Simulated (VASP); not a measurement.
A run of VASP 6.6.1 is set up as follows.

Contents of INCAR:

```
PREC     = Accurate       # precision mode
ENCUT    = 520            # plane-wave cutoff, eV
EDIFF    = 1E-7           # SCF threshold, eV
ISMEAR   = 0              # smearing method
SIGMA    = 0.1            # smearing width, eV
LREAL    = F              # projectors in reciprocal space
LASPH    = T              # aspherical terms in the spheres
NELM     = 100            # most SCF steps
ALGO     = Normal         # electronic algorithm
ISIF     = 2              # what is computed and relaxed
LWAVE    = F              # write WAVECAR
LCHARG   = F              # write CHGCAR
LDIPOL   = T            
IDIPOL   = 3            
DIPOL    = 0.5 0.5 0.363
GGA      = PE             # functional
NBANDS   = 34             # bands
```

KPOINTS

```
Automatic mesh
0
Gamma
  8 8 1
```

File POSCAR:

```
Si4W2Cl
1.0
    3.2290359795      0.0000000000      0.0000000000
    0.0000000000      3.2290359795      0.0000000000
    0.0000000000      0.0000000000     21.9368337387
Si W Cl
4 2 1
Direct
    0.0000000000      0.0000000000      0.1823417202
    0.0000000000      0.0000000000      0.3010024140
    0.5000000000      0.5000000000      0.3590131320
    0.5000000000      0.5000000000      0.4757675544
    0.5000000000      0.5000000000      0.2416720671
    0.0000000000      0.0000000000      0.4178417948
    0.5000000000      1.0000000000      0.5605992915
```

Potentials or basis: VASP PAW PBE potentials, release 64 (Si, W_sv, Cl).

The run is started by

```sh
$ cat potpaw_PBE.64/Si/POTCAR potpaw_PBE.64/W_sv/POTCAR potpaw_PBE.64/Cl/POTCAR > POTCAR
$ mpirun -np 1 vasp_std > vasp.out
```

Task: What does it give for the largest force?

Result: 0.826 eV/Å.

Task: Predict the band gap on the k mesh.

Result: Zero (an odd number of electrons rules out a gap without spin polarisation).

Forces in eV/Å, atoms in the order of the input:
```
Si   0.000  0.000  0.486
Si   0.000  0.000 -0.523
Si   0.000  0.000 -0.439
Si   0.000  0.000  0.826
W    0.000  0.000  0.014
W    0.000  0.000 -0.367
Cl   0.000  0.000  0.003
```

Caveat: spin-orbit coupling is left out, which moves the levels of the heavy elements; an odd number of electrons without spin polarisation forces a metal; a magnetic or distorted state may lie lower.

The PBE single point behind this (7 atoms in its input) needed 11 min on one MPI rank of Intel Xeon 8259CL. The host was shared with other jobs, which can slow a run.
